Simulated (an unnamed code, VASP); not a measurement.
## One calculation of SiF4, two programs

```
Si F
1.0
     6.20149    0.00000    0.00000
    -3.10075    5.37065    0.00000
     0.00000    0.00000   26.42267
Si F
1 4
Direct
  0.03003 0.01015 0.65679
  0.24328 0.26855 0.63640
  0.76776 0.96609 0.63908
  0.03793 0.01494 0.71651
  0.07047 0.79240 0.63754
```

Alike in both runs: task single point; functional PBE; dispersion D3(BJ); k mesh 4 × 4 × 1; occupations gaussian, width 0.1 eV; no spin polarisation.

```csv
,VASP,unnamed code
version,VASP 6.6.1,unnamed code
potentials or method,"VASP PAW PBE potentials, release 64 (Si, F)","scalar-relativistic, plane waves, PAW"
plane-wave cutoff (eV),520,420
valence electrons in the cell,32,32
```

VASP gave:

* gap on the k mesh at the Fermi level (eV): 8.51
* least direct gap on the mesh (eV): 8.51
* rms of the force components (eV/Å): 0.132

Q: Which values does the unnamed code return?

A: gap on the k mesh at the Fermi level (eV): 8.52; least direct gap on the mesh (eV): 8.52; rms of the force components (eV/Å): 0.085.

Atom by atom the forces differ by 0.124 eV/Å (rms over components).

Cost of the runs:

- unnamed code: 5.3 s of wall time on 4 threads of an Arm Neoverse V1, started by `dft run input.yaml --threads 4 --pin off --max-ram 10240MiB --backend cpu --events-out ev --progress --plain --runs-dir out`.

Each time is that of a single run on a host shared with other jobs, which can slow it. A run may also have computed things that aren't shown. The unnamed code was a development build.
